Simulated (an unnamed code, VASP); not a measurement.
## Two plane-wave programs on Be2P

```
CELL_PARAMETERS angstrom
3.08201 0.00000 0.00000
-1.54101 2.66910 0.00000
0.00000 0.00000 4.77712
ATOMIC_POSITIONS crystal
Be 0.00000 0.00000 0.75000
Be 0.00000 0.00000 0.25000
P 0.33333 0.66667 0.00000
```

Change from the starting cell: ordered vacancies on the anion sites of nickel arsenide (P-6m2, No. 187).

Alike in both runs: task single point; functional PBE; k mesh 6 × 6 × 4; occupations gaussian, width 0.1 eV; no spin polarisation.

```csv
,VASP,unnamed code
version,VASP 6.6.1,unnamed code
potentials or method,"VASP PAW PBE potentials, release 64 (Be, P)","scalar-relativistic, plane waves, PAW"
plane-wave cutoff (eV),520,420
valence electrons in the cell,9,9
```

```csv
,VASP,unnamed code,unnamed code less VASP
gap on the k mesh at the Fermi level (eV),none,none,-
pressure (GPa),6.1,6.0,-0.07
"traceless stress, the component that is largest in VASP (GPa)",-12.36,-12.39,-0.025
rms of the force components (eV/Å),0.130,0.124,-0.0056
```

Atom by atom the forces differ by 0.006 eV/Å (rms over components). A gap of «none» marks a metal or a gap that the smearing closes. The functional is the same, so the differences come from potentials, cutoffs and numerics.

The k mesh is coarse, so the values compare programs but aren't converged.

Cost of the runs:

- unnamed code: 0.88 s of wall time on 1 thread of an Arm Neoverse V2, started by `dft run input.yaml --threads 1 --pin off --max-ram 2048MiB --backend cpu --events-out ev --progress --plain --runs-dir out`.

Each run was timed once on a host shared with other jobs, which can slow it. A time includes anything else that the run computed. The unnamed code was a development build.
